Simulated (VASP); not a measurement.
Input of a VASP 6.6.1 run:

INCAR

```
SYSTEM = C
PREC = Accurate ; ENCUT = 520
EDIFF = 1E-6 ; ISMEAR = 0
SIGMA = 0.03 ; LREAL = .False.
LASPH = .True. ; NELM = 60
ALGO = Normal ; ISIF = 2
LWAVE = .False. ; LCHARG = .True.
GGA = PE ; IVDW = 12
LELF = .True. ; LVHAR = .True.
NBANDS = 11
```

KPOINTS

```
regular mesh
0
Gamma
  16 16 16
  0 0 0
```

Contents of POSCAR:

```
C
1.0
    0.0000000000      2.1341012763      3.3978816909
    1.2327815012      0.0000000000      3.3978816909
    1.2327815012      2.1341012763      0.0000000000
C
2
Direct
    0.1491248011      0.8508751989      0.1491248011
    0.8508751989      0.1491248011      0.8508751989
```

Potentials or basis: VASP PAW PBE potentials, release 64 (C).

Command:

```console
$ cat potpaw_PBE.64/C/POTCAR > POTCAR
$ mpirun -np 1 vasp_std > vasp.out
```

Question: What does it give for the band gap on the k mesh?

Answer: Zero (bands 4 and 5 overlap by 0.55 eV).

Question: What does it give for the dispersion energy per atom?

Answer: -0.154 eV.

Forces on the atoms (eV/Å):
```
C    0.000  9.553  0.000
C    0.000 -9.553  0.000
```

Caveat: the cell differs from its parent crystal (atoms shifted along a free coordinate); forces of over 1 eV/Å act on the atoms, so gaps and moduli don't describe the material at rest.

Run time: the PBE+D3(BJ) single point behind this (2 atoms in its input) took 54 s (wall time) on one MPI rank of Intel Xeon 6975P-C (Granite Rapids). The host was shared with other jobs.
